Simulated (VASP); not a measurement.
Input of a VASP 6.6.1 run:

Contents of INCAR:

```
  PREC = Accurate
  ENCUT = 600
  EDIFF = 1E-6
  ISMEAR = -1
  SIGMA = 0.1
  LREAL = F
  LASPH = T
  NELM = 120
  ALGO = Normal
  ISIF = 2
  LWAVE = F
  LCHARG = T
  GGA = CA
  LELF = T
  LVHAR = T
  NBANDS = 31
  GGA_COMPAT = F
```

File KPOINTS:

```
regular mesh
0
Gamma
  2 2 1
```

The input POSCAR:

```
Sr2Mg
1.0
    4.2550600000      0.0000000000      0.0000000000
   -2.1275300000      3.6849900546      0.0000000000
    0.0000000000      0.0000000000     17.3922670000
Sr Mg
4 2
Direct
    0.6666666667      0.3333333333      0.4000390000
    0.3333333333      0.6666666667      0.5999610000
    0.3333333333      0.6666666667      0.9000390000
    0.6666666667      0.3333333333      0.0999610000
    0.3333333333      0.6666666667      0.2500000000
    0.6666666667      0.3333333333      0.7500000000
```

Potentials or basis: VASP PAW LDA potentials, release 64 (Sr_sv, Mg).

The run is started by

```sh
$ cat potpaw_LDA.64/Sr_sv/POTCAR potpaw_LDA.64/Mg/POTCAR > POTCAR
$ mpirun -np 1 vasp_std > vasp.out
```

Task: What does it give for the band gap on the k mesh?

Result: 0.48 eV (least direct gap 0.57 eV).

Task: What does it give for the largest force?

Result: 0.087 eV/Å.

Forces on the atoms (eV/Å):
```
Sr   0.000  0.000 -0.087
Sr   0.000  0.000  0.087
Sr   0.000  0.000 -0.087
Sr   0.000  0.000  0.087
Mg   0.000  0.000  0.000
Mg   0.000  0.000  0.000
```

Caveat: the k points lie up to 0.85 Å⁻¹ apart, too coarse for converged energies, forces and pressures. A k mesh can miss the band edges.

The LDA single point behind this (6 atoms in its input) took 28 s of wall time on one MPI rank of Intel Xeon (Emerald Rapids). The host was shared with other jobs, which can slow a run.
